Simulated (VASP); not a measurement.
**LiFeN: single point with PBE+U**

Crystal: LiFeN.

```
CELL_PARAMETERS angstrom
3.10060 0.00000 0.00000
-1.55030 2.68520 0.00000
0.00000 0.00000 4.14534
ATOMIC_POSITIONS crystal
Fe 0.33333 0.66667 0.50000
N 0.00000 0.00000 0.50000
Li 0.00000 0.00000 0.00000
```

```json
{"Program": "VASP 6.6.1", "Task": "single point", "Functional": "PBE", "Potentials or basis": "VASP PAW PBE potentials, release 64 (Fe, N, Li_sv)", "Cutoff": "520 eV", "k mesh": "10 × 10 × 7", "Occupations": "fermi-dirac, width 0.05 eV", "Spin": "collinear spin, ferromagnetic start", "Starting moments": "[3.0, 0.0, 0.0] μB", "Hubbard terms": "Fe d U = 8.0 eV", "Dipole correction": "no", "k mesh for the DOS": "15 × 15 × 11", "Occupations for the DOS": "tetrahedron", "Further INCAR settings": "ALGO = Normal; EDIFF = 1e-07"}
```

- Net moment: 3.85 μB per cell
- Site moments: Fe +3.92; N +0.07; Li -0.01 μB
- Valence electrons inside the program's atomic spheres: Fe 7.78; N 3.85; Li 2.10

Levels at points of the mesh, in eV from the Fermi level:
Spin up:
```tsv
k point	band 7	band 8	band 9	band 10	band 11	band 12	band 13	band 14
(0.00, 0.00, 0.00)	-6.65	-5.01	-0.07	0.34	0.34	7.82	8.39	12.00
```
Spin down:
```tsv
k point	band 3	band 4	band 5	band 6	band 7	band 8	band 9	band 10
(0.00, 0.00, 0.00)	-4.78	-4.72	-4.26	-4.26	0.74	3.89	3.89	6.52
```

Eigenvalues of the final occupation matrices:
```
    site  spin  trace               eigenvalues
site 1 d     1   5.14  0.94 1.00 1.00 1.10 1.10
site 1 d     2   1.35  0.05 0.05 0.20 0.20 0.86
```

Wall time 110 s on 1 thread of Intel Xeon 8481C, on a shared host, peak memory 0.26 GiB.

Caveat: a cell with one magnetic atom can't hold antiferromagnetic order, which such compounds often take. The state reached can hang on the start; a lower one may exist.
